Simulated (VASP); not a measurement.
Wanted: the native input for a VASP 6.6.1 run.

```
Task                   : single point
Functional             : PBEsol
Potentials or basis    : VASP PAW PBE potentials, release 64 (Mg)
Cutoff                 : 520 eV
k mesh                 : 15 × 15 × 8
Occupations            : gaussian, width 0.1 eV
Spin                   : no spin polarisation
Dipole correction      : no
Further INCAR settings : ALGO = Normal; EDIFF = 1e-06; NBANDS = 9
```

The structure of Mg lies in POSCAR:

```
Mg
1.0
    2.6931610301      0.0000000000      0.0000000000
   -1.3465805151      2.3323458686      0.0000000000
    0.0000000000      0.0000000000      4.3286452126
Mg
2
Direct
    0.3333333333      0.6666666667      0.2500000000
    0.6666666667      0.3333333333      0.7500000000
```

The input as run:

INCAR

```
  PREC = Accurate
  ENCUT = 520
  EDIFF = 1E-6
  ISMEAR = 0
  SIGMA = 0.1
  LREAL = F
  LASPH = T
  NELM = 60
  ALGO = Normal
  ISIF = 2
  LWAVE = F
  LCHARG = F
  GGA = PS
  NBANDS = 9
```

KPOINTS

```
regular mesh
0
Gamma
  15 15 8
```

Potentials or basis: VASP PAW PBE potentials, release 64 (Mg).

Run with:

```console
$ cat potpaw_PBE.64/Mg/POTCAR > POTCAR
$ mpirun -np 1 vasp_std > vasp.out
```

It gave:

- Pressure: 51.1 GPa
- Band gap on the k mesh: zero (bands 2 and 3 overlap by 2.16 eV)

Caveat: the cell stands under pressure; the PAW data sets were made with another functional, which shifts forces and pressure a little.

It took 21 s on 1 thread of Intel(R) Xeon(R) Processor (Emerald Rapids) (shared host), peak memory 0.16 GiB.
